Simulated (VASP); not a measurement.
# Br (Fm-3m) in VASP: relaxation of cell and atoms with PBE

Aim: the relaxation of cell and atoms of Br with PBE.

Everything below comes from runs of VASP 6.6.1. Logs are shortened: lines on timing, memory, paths and dates and some standing lists are left out, and cuts for length are marked.

### Step 1. The cell of the first run

It takes space group Fm-3m (No. 225, cubic). Conventional cell: a = 4.719 Å, b = 4.719 Å, c = 4.719 Å, α = 90.00°, β = 90.00°, γ = 90.00°. Br (site symmetry m-3m) has 12 Br at 3.34 Å within 4.4 Å.

### Step 2. Relaxation of cell and atoms, PBE

INCAR

```
SYSTEM = Br
PREC     = Accurate       ! precision mode
ENCUT    = 600            ! plane-wave cutoff, eV
EDIFF    = 1E-6           ! SCF threshold, eV
ISMEAR   = 1              ! smearing method
SIGMA    = 0.02           ! smearing width, eV
LREAL    = .False.        ! projectors in reciprocal space
LASPH    = .True.         ! aspherical terms in the spheres
NELM     = 100            ! most SCF steps
ALGO     = Normal         ! electronic algorithm
ISIF     = 3              ! what is computed and relaxed
LWAVE    = .False.        ! write WAVECAR
LCHARG   = .False.        ! write CHGCAR
GGA      = PE             ! functional
IBRION   = 2              ! ionic algorithm
NSW      = 80             ! ionic steps
EDIFFG   = -0.03          ! ionic threshold
```

KPOINTS

```
Automatic mesh
0
Gamma
  16 16 16
  0 0 0
```

POSCAR

```
Br
1.0
    0.0000000000      2.3596480607      2.3596480607
    2.3596480607      0.0000000000      2.3596480607
    2.3596480607      2.3596480607      0.0000000000
Br
1
Direct
    0.0000000000      0.0000000000      0.0000000000
```

Potentials or basis: VASP PAW PBE potentials, release 64 (Br).

Run with:

```console
$ cat potpaw_PBE.64/Br/POTCAR > POTCAR
$ mpirun -np 1 vasp_std > vasp.out
```

OUTCAR:

```text
SYSTEM = Br
   PREC = Accurate
   ENCUT = 600
   EDIFF = 1E-6
   ISMEAR = 1
   LREAL = .False.
   LASPH = .True.
   NELM = 100
   ISIF = 3
   GGA = PE
   IBRION = 2
   NSW = 80
   EDIFFG = -0.03

 ion  position               nearest neighbor table
   1  0.000  0.000  0.000-

  LATTYP: Found a face centered cubic cell.
 ALAT       =     4.7192961214

  Lattice vectors:

 A1 = (   0.0000000000,   2.3596480607,   2.3596480607)
 A2 = (   2.3596480607,   0.0000000000,   2.3596480607)
 A3 = (   2.3596480607,   2.3596480607,   0.0000000000)

Analysis of symmetry for initial positions (statically):
=====================================================================
 Subroutine PRICEL returns:
 Original cell was already a primitive cell.

 Routine SETGRP: Setting up the symmetry group for a
 face centered cubic supercell.

 Subroutine GETGRP returns: Found 48 space group operations
 (whereof 48 operations were pure point group operations)
 out of a pool of 48 trial point group operations.

The static configuration has the point symmetry O_h .

Analysis of symmetry for dynamics (positions and initial velocities):
=====================================================================
 Subroutine PRICEL returns:
 Original cell was already a primitive cell.

 Routine SETGRP: Setting up the symmetry group for a
 face centered cubic supercell.

 Subroutine GETGRP returns: Found 48 space group operations
 (whereof 48 operations were pure point group operations)
 out of a pool of 48 trial point group operations.

The dynamic configuration has the point symmetry O_h .

 Subroutine INISYM returns: Found 48 space group operations
 (whereof 48 operations are pure point group operations),
 and found     1 'primitive' translations

----------------------------------------------------------------------------------------

                                     Primitive cell

  volume of cell :      26.2768

  direct lattice vectors                    reciprocal lattice vectors
     0.000000000  2.359648061  2.359648061    -0.211896006  0.211896006  0.211896006
[... 76 lines left out ...]
   ISTART =      0    job   : 0-new  1-cont  2-samecut
   ICHARG =      2    charge: 1-file 2-atom 10-const
   ISPIN  =      1    spin polarized calculation?
   LNONCOLLINEAR =      F non collinear calculations
   LSORBIT =      F    spin-orbit coupling
   LASPH  =      T    aspherical Exc in radial PAW
   ENCUT  =  600.0 eV  44.10 Ry    6.64 a.u.   6.66  6.66  6.66*2*pi/ulx,y,z
   NELM   =    100;   NELMIN=  2; NELMDL= -5     # of ELM steps
   EDIFF  = 0.1E-05   stopping-criterion for ELM
   LREAL  =      F    real-space projection
   EDIFFG = -.3E-01   stopping-criterion for IOM
   NSW    =     80    number of steps for IOM
   IBRION =      2    ionic relax: 0-MD 1-quasi-New 2-CG
   NFREE  =      1    steps in history (QN), initial steepest desc. (CG)
   ISIF   =      3    stress and relaxation
   ISYM   =      2    0-nonsym 1-usesym 2-fastsym
   POTIM  = 0.5000    time-step for ionic-motion
   TEBEG  =    0.0;   TEEND  =   0.0 temperature during run
   PSTRESS=    0.0 pullay stress
   NELECT =       7.0000    total number of electrons
   NUPDOWN=      -1.0000    fix difference up-down
   EMIN   =  10.00;   EMAX   =-10.00  energy-range for DOS
   EFERMI =   0.00;   METHOD = LEGACY
   ISMEAR =     1;   SIGMA  =   0.02  broadening in eV -4-tet -1-fermi 0-gaus
   EFERMI_NEDOS =   21; number of points for ismear=-14 and -15
   IALGO  =     38    algorithm
   IMIX   =      4    mixing-type and parameters
     AMIX     =   0.40;   BMIX     =  1.00
     AMIX_MAG =   1.60;   BMIX_MAG =  1.00
  volume/ion in A,a.u.               =      26.28       177.32
  Fermi-wavevector in a.u.,A,eV,Ry     =   1.053376  1.990593 15.097052  1.109602
  Thomas-Fermi vector in A             =   2.188496
   LORBIT       =      0    0 simple, 1 ext, 2 COOP (PROOUT), +10 PAW based schemes
   GGA     = PE    functional components
   LHFCALC =     F    Hartree Fock is set to
   AEXX    =    0.0000 exact exchange contribution
   IVDW    =     0    specifies the selected vdW correction
   LEPSILON=     F    determine dielectric tensor
   LRPA    =     F    only Hartree local field effects (RPA)
 conjugate gradient relaxation of ions
 non-spin polarized calculation
 Methfessel and Paxton  Order N= 1 SIGMA  =   0.02
  energy-cutoff  :      600.00
  volume of cell :       26.28
 maximum number of plane-waves:       901
   NGX = 13   NGY = 13   NGZ = 13

 number of electron       7.0000000 magnetization

 Free energy of the ion-electron system (eV)
  ---------------------------------------------------
  ext. energy  EPLUGINS =         0.00000000
  ---------------------------------------------------
  free energy    TOTEN  =        -0.97721489 eV

  energy without entropy =       -0.97717381  energy(sigma->0) =       -0.97720119

 E-fermi :   1.5579     XC(G=0):  -9.3279

 val. band max:        1.5528118420   @ k =   0.2500   0.1875   0.0000
 cond. band min:       1.5588640748   @ k =  -0.4375   0.0625   0.0000
 fundamental gap:      0.0060522328
 Fermi energy:         1.5578752008

 k-point     1 :       0.0000    0.0000    0.0000
  band No.  band energies     occupation
      1     -13.7206      2.00000
      2       2.4378      0.00000
      3       2.4378      0.00000
      4       2.4378      0.00000
      5       9.5785      0.00000
      6      14.1147      0.00000
      7      14.1147      0.00000
[... 221 lines left out ...]
 k-point    24 :      -0.0625    0.0625    0.0000
  band No.  band energies     occupation
      1     -13.6088      2.00000
      2       1.7508     -0.00000
      3       2.2419      0.00000
      4       2.4183      0.00000
      5      10.2289      0.00000
      6      13.5005      0.00000
      7      14.3039      0.00000

 [... further k-points ...]
[... 5 lines left out ...]
  --------------------------------------------------------------------------------------
  -------------------------------------------------------------------------------------
  Total       -0.0012028     -0.0012028     -0.0012028     -0.0000000     -0.0000000     -0.0000000
  in kB       -0.0733398     -0.0733398     -0.0733398     -0.0000000     -0.0000000     -0.0000000
  external PRESSURE =      -0.0733398 kB  Pullay stress =       0.0000000 kB

 VOLUME and BASIS-vectors are now :
 -----------------------------------------------------------------------------
  energy-cutoff  :      600.00
  volume of cell :       26.28
      direct lattice vectors                 reciprocal lattice vectors
     0.000000000  2.359648061  2.359648061    -0.211896006  0.211896006  0.211896006
     2.359648061  0.000000000  2.359648061     0.211896006 -0.211896006  0.211896006
     2.359648061  2.359648061  0.000000000     0.211896006  0.211896006 -0.211896006

 POSITION                                       TOTAL-FORCE (eV/Angst)
 -----------------------------------------------------------------------------------
      0.00000      0.00000      0.00000         0.000000      0.000000      0.000000
 -----------------------------------------------------------------------------------
    total drift:                                0.000000      0.000000      0.000000

  FREE ENERGIE OF THE ION-ELECTRON SYSTEM (eV)
  ---------------------------------------------------
  free  energy   TOTEN  =        -0.9772148854 eV

  energy  without entropy=       -0.9771738119  energy(sigma->0) =       -0.97720119

 reached required accuracy - stopping structural energy minimisation
```

It took 10 s on 1 thread of AMD EPYC 9R45 (Zen 5), shared host; peak memory 0.15 GiB.

Results:

| Quantity | Value |
| --- | --- |
| Free energy | -0.9772 eV |
| Pressure after relaxing | 0.0 GPa |
| Band gap on the k mesh | zero (an odd number of electrons rules out a gap without spin polarisation) |

Final structure:
```yaml
crystal:
  lattice:
    - [0.00000, 2.35965, 2.35965]
    - [2.35965, 0.00000, 2.35965]
    - [2.35965, 2.35965, 0.00000]
  atoms:
    - { symbol: Br, position: [0.00000, 0.00000, 0.00000] }
```

Levels at points of the mesh, in eV from the Fermi level:
```csv
k point,band 1,band 2,band 3,band 4,band 5,band 6,band 7
"(0.00, 0.00, 0.00)",-15.28,0.88,0.88,0.88,8.02,12.56,12.56
"(0.50, 0.00, 0.00)",-13.90,-4.52,0.24,0.24,8.38,11.92,11.92
"(0.50, 0.50, 0.00)",-13.43,-4.02,-1.07,-1.07,6.65,7.84,18.62
```

Caveat: an odd number of electrons without spin polarisation forces a metal; a magnetic or distorted state may lie lower.
